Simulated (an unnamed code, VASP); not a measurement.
## Tl3S in VASP and in the unnamed code

```xyz
4
Lattice="-2.3510 2.3510 5.1428 2.3510 -2.3510 5.1428 2.3510 2.3510 -5.1428" Properties=species:S:1:pos:R:3 pbc="T T T"
Tl    0.0350   -0.0265    5.1364
Tl    2.4013    0.0063    2.5907
Tl   -0.0090    2.3988    2.5515
S    -0.0313    0.0206   -0.0011
```

Change from the starting cell: atoms moved at random, drawn with an rms of 0.05 Å.

Alike in both runs: task single point; functional PBE; k mesh 8 × 8 × 8; occupations fermi-dirac, width 0.05 eV; no spin polarisation.

|  | VASP | unnamed code |
| --- | --- | --- |
| version | VASP 6.6.1 | unnamed code |
| potentials or method | VASP PAW PBE potentials, release 64 (Tl_d, S) | unnamed-code PAW |
| plane-wave cutoff (eV) | 520 | 420 |
| valence electrons in the cell | 45 | 45 |

|  | VASP | unnamed code | unnamed code less VASP |
| --- | --- | --- | --- |
| gap on the k mesh at the Fermi level (eV) | none | none | - |
| pressure (GPa) | 0.1 | 0.1 | +0.06 |
| traceless stress, the component that is largest in VASP (GPa) | 0.14 | 0.14 | 0.000 |
| rms of the force components (eV/Å) | 0.059 | 0.059 | -0.0001 |

Atom by atom the forces differ by 0.000 eV/Å (rms over components). A gap of «none» marks a metal or a gap that the smearing closes. The functional is the same, so the differences come from potentials, cutoffs and numerics.

Spin-orbit coupling is off throughout.

Run times:

- unnamed code: 14 s of wall time on 2 threads of an Intel Xeon 6975P-C (Granite Rapids), started by `dft run input.yaml --threads 2 --pin off --max-ram 5120MiB --backend cpu --events-out ev --progress --plain --runs-dir out`.

Each time is that of a single run on a shared host, so it is rough. A run may also have computed things that aren't shown. The unnamed code was a development build. These times show the scale of the cost.
